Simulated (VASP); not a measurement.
# MgS (Fm-3m) in VASP: notebook

MgS is run at these levels: LDA; tasks: elastic constants.

All numbers are computed with VASP 6.6.1; they aren't measurements. Logs are shortened: lines on timing, memory, paths and dates and some standing lists are left out, and cuts for length are marked.

**1. The cell of the first run**

The structure is cubic, space group Fm-3m (No. 225). Conventional cell: a = 4.964 Å, b = 4.964 Å, c = 4.964 Å, α = 90.00°, β = 90.00°, γ = 90.00°. Mg (site symmetry m-3m) has 6 S at 2.48 Å within 3.3 Å. Within 3.3 Å of S (site symmetry m-3m) lie 6 Mg at 2.48 Å.

**2. Elastic constants, LDA**

Contents of INCAR:

```
ALGO = Normal
EDIFF = 1E-8
ENCUT = 600
GGA = CA
IBRION = 6
ISIF = 3
ISMEAR = 0
LASPH = T
LCHARG = F
LREAL = F
LWAVE = F
NBANDS = 11
NELM = 80
NFREE = 2
NSW = 1
POTIM = 0.015
PREC = Accurate
SIGMA = 0.01
```

Contents of KPOINTS:

```
k-points
0
Gamma
  8 8 8
```

Contents of POSCAR:

```
MgS
1.0
    0.0000000000      2.4819229803      2.4819229803
    2.4819229803      0.0000000000      2.4819229803
    2.4819229803      2.4819229803      0.0000000000
Mg S
1 1
Direct
    0.0000000000      0.0000000000      0.0000000000
    0.5000000000      0.5000000000      0.5000000000
```

Potentials or basis: VASP PAW LDA potentials, release 64 (Mg, S).

On the command line:

```
cat potpaw_LDA.64/Mg/POTCAR potpaw_LDA.64/S/POTCAR > POTCAR
mpirun -np 1 vasp_std > vasp.out
```

OUTCAR:

```text
EDIFF = 1E-8
   ENCUT = 600
   GGA = CA
   IBRION = 6
   ISIF = 3
   ISMEAR = 0
   LASPH = T
   LREAL = F
   NELM = 80
   NFREE = 2
   NSW = 1
   POTIM = 0.015
   PREC = Accurate

 ion  position               nearest neighbor table
   1  0.000  0.000  0.000-   2 2.48   2 2.48   2 2.48   2 2.48   2 2.48   2 2.48
   2  0.500  0.500  0.500-   1 2.48   1 2.48   1 2.48   1 2.48   1 2.48   1 2.48

  LATTYP: Found a face centered cubic cell.
 ALAT       =     4.9638459606

  Lattice vectors:

 A1 = (   0.0000000000,   2.4819229803,   2.4819229803)
 A2 = (   2.4819229803,   0.0000000000,   2.4819229803)
 A3 = (   2.4819229803,   2.4819229803,   0.0000000000)

Analysis of symmetry for initial positions (statically):
=====================================================================
 Subroutine PRICEL returns:
 Original cell was already a primitive cell.

 Routine SETGRP: Setting up the symmetry group for a
 face centered cubic supercell.

 Subroutine GETGRP returns: Found 48 space group operations
 (whereof 48 operations were pure point group operations)
 out of a pool of 48 trial point group operations.

The static configuration has the point symmetry O_h .

Analysis of symmetry for dynamics (positions and initial velocities):
=====================================================================
 Subroutine PRICEL returns:
 Original cell was already a primitive cell.

 Routine SETGRP: Setting up the symmetry group for a
 face centered cubic supercell.

 Subroutine GETGRP returns: Found 48 space group operations
 (whereof 48 operations were pure point group operations)
 out of a pool of 48 trial point group operations.

The dynamic configuration has the point symmetry O_h .

 Subroutine INISYM returns: Found 48 space group operations
 (whereof 48 operations are pure point group operations),
 and found     1 'primitive' translations

----------------------------------------------------------------------------------------

                                     Primitive cell

  volume of cell :      30.5770

  direct lattice vectors                    reciprocal lattice vectors
     0.000000000  2.481922980  2.481922980    -0.201456695  0.201456695  0.201456695
     2.481922980  0.000000000  2.481922980     0.201456695 -0.201456695  0.201456695
     2.481922980  2.481922980  0.000000000     0.201456695  0.201456695 -0.201456695

  length of vectors
     3.509969140  3.509969140  3.509969140     0.348933231  0.348933231  0.348933231

  position of ions in fractional coordinates (direct lattice)
     0.000000000  0.000000000  0.000000000
     0.500000000  0.500000000  0.500000000

  ion indices of the primitive-cell ions
   primitive index   ion index
                 1           1
                 2           2

----------------------------------------------------------------------------------------

 KPOINTS: k-points

Automatic generation of k-mesh.
 Grid dimensions read from file:
 generate k-points for:    8    8    8

 Generating k-lattice:

  Cartesian coordinates                     Fractional coordinates (reciprocal lattice)
[... 112 lines left out ...]

  FORCE on cell =-STRESS in cart. coord.  units (eV):
  Direction    XX          YY          ZZ          XY          YZ          ZX
  --------------------------------------------------------------------------------------
  -------------------------------------------------------------------------------------
  Total        1.7975228      1.7975228      1.7975228      0.0000000      0.0000000     -0.0000000
  in kB       94.1868096     94.1868096     94.1868096      0.0000000      0.0000000     -0.0000000
  external PRESSURE =      94.1868096 kB  Pullay stress =       0.0000000 kB
[... 89 lines left out ...]
  FREE ENERGIE OF THE ION-ELECTRON SYSTEM (eV)
  ---------------------------------------------------
  free  energy   TOTEN  =        -9.4801849028 eV

  energy  without entropy=       -9.4801849028  energy(sigma->0) =       -9.48018490

[... ionic steps 4 to 14 ...]

--------------------------------------- Ionic step       15  -------------------------------------------

 number of electron       8.0000001 magnetization

------------------------ aborting loop because EDIFF is reached ----------------------------------------
[... 67 lines left out ...]
--------------------------------------- Ionic step       17  -------------------------------------------

 number of electron       8.0000000 magnetization

 Free energy of the ion-electron system (eV)
  ---------------------------------------------------
  ext. energy  EPLUGINS =         0.00000000
  ---------------------------------------------------
  free energy    TOTEN  =        -9.51230430 eV

  energy without entropy =       -9.51230430  energy(sigma->0) =       -9.51230430

 E-fermi :   5.0808     XC(G=0): -10.5819

 val. band max:        4.9569217544   @ k =   0.0000   0.0000   0.0000
 cond. band min:       7.8063196683   @ k =   0.5000   0.5000   0.0000
 fundamental gap:      2.8493979140
 Fermi energy:         5.0807906189

 k-point     1 :       0.0000    0.0000    0.0000
  band No.  band energies     occupation
      1      -8.5764      2.00000
      2       4.9565      2.00000
      3       4.9569      2.00000
      4       4.9569      2.00000
      5       9.6647      0.00000
      6      12.6579      0.00000
      7      12.6579      0.00000
      8      12.6583      0.00000
      9      15.3447      0.00000
     10      15.3455      0.00000
     11      17.6154      0.00000
[... 309 lines left out ...]
 k-point    24 :      -0.3750    0.2500    0.1250
  band No.  band energies     occupation
      1      -6.5796      2.00000
      2      -0.1696      2.00000
      3       2.3225      2.00000
      4       3.5028      2.00000
      5      10.6509      0.00000
      6      11.1866      0.00000
      7      13.6631      0.00000
      8      14.9146      0.00000
      9      17.6782      0.00000
     10      19.2907      0.00000
     11      21.1809      0.00000

 [... further k-points ...]

------------------------ aborting loop because EDIFF is reached ----------------------------------------

  FORCE on cell =-STRESS in cart. coord.  units (eV):
  Direction    XX          YY          ZZ          XY          YZ          ZX
  --------------------------------------------------------------------------------------
  -------------------------------------------------------------------------------------
  Total        1.8056298      1.7967212      1.7967212     -0.0000000     -0.0000000      0.0000000
  in kB       94.6116047     94.1448063     94.1448063     -0.0000000     -0.0000000      0.0000000
  external PRESSURE =      94.3004058 kB  Pullay stress =       0.0000000 kB
[... 17 lines left out ...]
  FREE ENERGIE OF THE ION-ELECTRON SYSTEM (eV)
  ---------------------------------------------------
  free  energy   TOTEN  =        -9.5123043024 eV

  energy  without entropy=       -9.5123043024  energy(sigma->0) =       -9.51230430

 INTERNAL STRAIN TENSORS FROM STRAINED CELLS
 ============================================

 INTERNAL STRAIN TENSOR FOR ION    1 for displacements in x,y,z  (eV/Angst):
          X           Y           Z          XY          YZ          ZX
  --------------------------------------------------------------------------------
  x     0.00000     0.00000    -0.00000     0.00000     0.00000    -0.00000
  y    -0.00000    -0.00000     0.00000    -0.00000    -0.00000    -0.00000
  z    -0.00000     0.00000     0.00000     0.00000     0.00000    -0.00000

 INTERNAL STRAIN TENSORS FROM DISPLACED ATOMS
 ============================================

 INTERNAL STRAIN TENSOR FOR ION    1 for displacements in x,y,z  (eV/Angst):
          X           Y           Z          XY          YZ          ZX
  --------------------------------------------------------------------------------
  x     0.00000     0.00000     0.00000     0.00000     0.00000     0.00000
  y     0.00000     0.00000     0.00000     0.00000     0.00000     0.00000
  z     0.00000     0.00000     0.00000     0.00000     0.00000     0.00000

 INTERNAL STRAIN TENSOR FOR ION    2 for displacements in x,y,z  (eV/Angst):
          X           Y           Z          XY          YZ          ZX
  --------------------------------------------------------------------------------
  x     0.00000     0.00000     0.00000     0.00000     0.00000     0.00000
  y     0.00000     0.00000     0.00000     0.00000     0.00000     0.00000
  z     0.00000     0.00000     0.00000     0.00000     0.00000     0.00000

 Eigenvectors and eigenvalues of the dynamical matrix
 ----------------------------------------------------

   1 f  =    9.653051 THz    60.651909 2PiTHz  321.991128 cm-1    39.921794 meV
             X         Y         Z           dx          dy          dz
      0.000000  0.000000  0.000000    -0.533264   -0.533264    0.000000
      2.481923  2.481923  2.481923     0.464360    0.464360    0.000000
[... 21 lines left out ...]
   6 f/i=    0.000957 THz     0.006014 2PiTHz    0.031929 cm-1     0.003959 meV
             X         Y         Z           dx          dy          dz
      0.000000  0.000000  0.000000     0.613734   -0.151688    0.177711
      2.481923  2.481923  2.481923     0.704803   -0.174196    0.204081

--------------------------------------------------------------------------------------------------------

 ELASTIC MODULI CONTR FROM IONIC RELAXATION (kBar)
 Direction    XX          YY          ZZ          XY          YZ          ZX
 --------------------------------------------------------------------------------
 XX           0.0000      0.0000      0.0000      0.0000      0.0000      0.0000
 YY           0.0000      0.0000      0.0000      0.0000      0.0000      0.0000
 ZZ           0.0000      0.0000      0.0000      0.0000      0.0000      0.0000
 XY           0.0000      0.0000      0.0000      0.0000      0.0000      0.0000
 YZ           0.0000      0.0000      0.0000      0.0000      0.0000      0.0000
 ZX           0.0000      0.0000      0.0000      0.0000      0.0000      0.0000
 --------------------------------------------------------------------------------

 TOTAL ELASTIC MODULI (kBar)
 Direction    XX          YY          ZZ          XY          YZ          ZX
 --------------------------------------------------------------------------------
 XX        2449.3415    472.4626    472.4626      0.0000      0.0000      0.0000
 YY         472.4626   2449.3415    472.4626      0.0000      0.0000     -0.0000
 ZZ         472.4626    472.4626   2449.3415      0.0000      0.0000      0.0000
 XY           0.0000      0.0000      0.0000    629.3619     -0.0000      0.0000
 YZ           0.0000      0.0000      0.0000     -0.0000    629.3619      0.0000
 ZX           0.0000     -0.0000      0.0000      0.0000      0.0000    629.3619
 --------------------------------------------------------------------------------
```

Wall time 2.4 min (1 thread of Intel Xeon 6975P-C (Granite Rapids), shared host); peak memory 0.23 GiB.

What came out:

- Elastic constants C11, C12, C44: 254, 57, 63 GPa
- Voigt bulk modulus: 123 GPa
- Highest phonon frequency at Γ, LO-TO splitting left out: 322 cm⁻¹

Phonon frequencies in cm⁻¹ (negative: imaginary):
| q point | frequencies |
| --- | --- |
| (0.000, 0.000, 0.000) | 0 0 0 322 322 322 |

Elastic tensor in Voigt notation (GPa, in the Cartesian axes of the cell as first typed):
```
254  57  57   0   0   0
 57 254  57   0   0   0
 57  57 254   0   0   0
  0   0   0  63   0   0
  0   0   0   0  63   0
  0   0   0   0   0  63
```

Clamped-ion elastic tensor (GPa):
```
254  57  57   0   0   0
 57 254  57   0   0   0
 57  57 254   0   0   0
  0   0   0  63   0   0
  0   0   0   0  63   0
  0   0   0   0   0  63
```

Note on the elastic constants: the cell is under a pressure of 9.4 GPa, the mean of the first three numbers on OUTCAR's first "in kB" line. VASP's IBRION = 6 tables leave the pressure out of the nine constants of the upper-left block (C11, C12, …, C33). This is a convention, and it matters only for a stressed cell: the moduli and the test of stability need the slopes of stress against strain, which include it. So 9.4 GPa was added to those nine, and the others, such as C44, are unchanged. That makes C11 254 GPa in place of 245, and the Voigt bulk modulus 123 GPa in place of 113. The table in the OUTCAR excerpt is as VASP printed it.

Caveat: the cell is under stress, which shifts elastic constants.

**3. Elastic constants, LDA**

This run uses another cell than the first one, of 16.86 Å³/atom.

Contents of INCAR:

```
  PREC = Accurate
  ENCUT = 600
  EDIFF = 1E-8
  ISMEAR = 0
  SIGMA = 0.01
  LREAL = False
  LASPH = True
  NELM = 60
  ALGO = Normal
  ISIF = 3
  LWAVE = False
  LCHARG = False
  GGA = CA
  IBRION = 6
  NFREE = 2
  POTIM = 0.015
  NSW = 1
```

Contents of KPOINTS:

```
Automatic mesh
0
Gamma
  8 8 8
```

Contents of POSCAR:

```
MgS
1.0
    0.0000000000      2.5641821436      2.5641821436
    2.5641821436      0.0000000000      2.5641821436
    2.5641821436      2.5641821436      0.0000000000
Mg S
1 1
Direct
    0.0000000000      0.0000000000      0.0000000000
    0.5000000000      0.5000000000      0.5000000000
```

Potentials or basis: VASP PAW LDA potentials, release 64 (Mg, S).

On the command line:

```
cat potpaw_LDA.64/Mg/POTCAR potpaw_LDA.64/S/POTCAR > POTCAR
mpirun -np 1 vasp_std > vasp.out
```

It took 2.4 min on 1 thread of Intel Xeon 6975P-C (Granite Rapids), shared host; peak memory 0.23 GiB.

The run converged. Its results:

```yaml
Elastic_constants_C11_C12_C44: 164, 43, 57 GPa
Voigt_bulk_modulus: 83 GPa
Highest_phonon_frequency_at_Γ_LO-TO_splitting_left_out: 253 cm⁻¹
```

Phonon frequencies in cm⁻¹ (negative: imaginary):
```
              q point        frequencies
(0.000, 0.000, 0.000)  0 0 0 253 253 253
```

Elastic tensor in Voigt notation (GPa, in the Cartesian axes of the cell as first typed):
```
164  43  43   0   0   0
 43 164  43   0   0   0
 43  43 164   0   0   0
  0   0   0  57   0   0
  0   0   0   0  57   0
  0   0   0   0   0  57
```

Clamped-ion elastic tensor (GPa):
```
164  43  43   0   0   0
 43 164  43   0   0   0
 43  43 164   0   0   0
  0   0   0  57   0   0
  0   0   0   0  57   0
  0   0   0   0   0  57
```

Note on the elastic constants: here the cell is under a tension of 0.52 GPa (a pressure of −0.52 GPa), so 0.52 GPa was taken from the nine constants of the upper-left block (C11, C12, …, C33). That makes C11 164 GPa in place of 165, and the Voigt bulk modulus 83 GPa in place of 84.

**4. Elastic constants, LDA**

This run uses another cell than the first one, of 16.86 Å³/atom.

Contents of INCAR:

```
PREC = Accurate ; ENCUT = 600
EDIFF = 1E-8 ; ISMEAR = 0
SIGMA = 0.01 ; LREAL = F
LASPH = T ; NELM = 100
ALGO = Normal ; ISIF = 3
LWAVE = F ; LCHARG = T
IBRION = 6 ; NFREE = 2
POTIM = 0.015 ; NSW = 1
```

Contents of KPOINTS:

```
regular mesh
0
Gamma
  8 8 8
```

POSCAR is that of step 3.

On the command line:

```
cat potpaw_LDA.64/Mg/POTCAR potpaw_LDA.64/S/POTCAR > POTCAR
mpirun -np 1 vasp_std > vasp.out
```

Run time: 2.4 min. Hardware: 1 thread of Intel Xeon 6975P-C (Granite Rapids), shared host; peak memory 0.23 GiB.

Results (log left out):

```yaml
Elastic_constants_C11_C12_C44: 164, 43, 57 GPa
Voigt_bulk_modulus: 83 GPa
Highest_phonon_frequency_at_Γ_LO-TO_splitting_left_out: 253 cm⁻¹
```

Phonon frequencies in cm⁻¹ (negative: imaginary):
```
              q point        frequencies
(0.000, 0.000, 0.000)  0 0 0 253 253 253
```

Elastic tensor in Voigt notation (GPa, in the Cartesian axes of the cell as first typed):
```
164  43  43   0   0   0
 43 164  43   0   0   0
 43  43 164   0   0   0
  0   0   0  57   0   0
  0   0   0   0  57   0
  0   0   0   0   0  57
```

Clamped-ion elastic tensor (GPa):
```
164  43  43   0   0   0
 43 164  43   0   0   0
 43  43 164   0   0   0
  0   0   0  57   0   0
  0   0   0   0  57   0
  0   0   0   0   0  57
```

Note on the elastic constants: here the cell is under a tension of 0.52 GPa (a pressure of −0.52 GPa), so 0.52 GPa was taken from the nine constants of the upper-left block (C11, C12, …, C33). That makes C11 164 GPa in place of 165, and the Voigt bulk modulus 83 GPa in place of 84.

[end of part 1 of 2]
